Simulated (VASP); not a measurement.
Runs of VASP 6.6.1 on AlAs. The structure is that of space group F-43m (No. 216), or close to it. The cells are those of the table. 

```tsv
task	level	cell	cutoff (eV)	gap on the mesh (eV)	pressure (GPa)	relaxed volume (Å³/atom)
single point	PBE+D3(BJ)	a = 4.005 Å, angles 60.0°, 2 atoms	500	(b)	0.2	-
relaxation of cell and atoms	revPBE+D3(BJ)	relaxed from a = 4.003 Å, angles 60.0°, 2 atoms	500	1.47	0.0	22.40
relaxation of cell and atoms	r2SCAN+D4	relaxed from a = 4.003 Å, angles 60.0°, 2 atoms	550	1.79	0.0	22.64
single point	r2SCAN+D4	a = 4.003 Å, angles 60.0°, 2 atoms	550	1.79	-0.1	-
single point	revPBE+D3(BJ)	a = 3.985 Å, angles 60.0°, 2 atoms	500	1.46	(a)	-
```

Alike in all rows: potentials or basis VASP PAW PBE potentials, release 64 (Al, As); no spin polarisation; k mesh 6 × 6 × 6; smearing gaussian 0.01 eV.

Question: Estimate the missing entries.

Answer: (a) 0.1; (b) 1.43.

Caveats: the PAW data sets were made with another functional, which shifts forces and pressure a little (at least some runs).

A k mesh can miss the band edges, and the runs leave out spin-orbit coupling on As.

Timing: 5 timed runs behind this (inputs of 2 atoms) took 19 s to 2.2 min of wall time each (median 36 s), on one MPI rank of Intel Xeon 8259CL. Of these: revPBE+D3(BJ) single point, 19 s; r2SCAN+D4 cell relaxation, 2.2 min. Launch command: `mpirun -np 1 vasp_std > vasp.out`. Each time covers all that its run computed. The hosts were shared with other jobs.
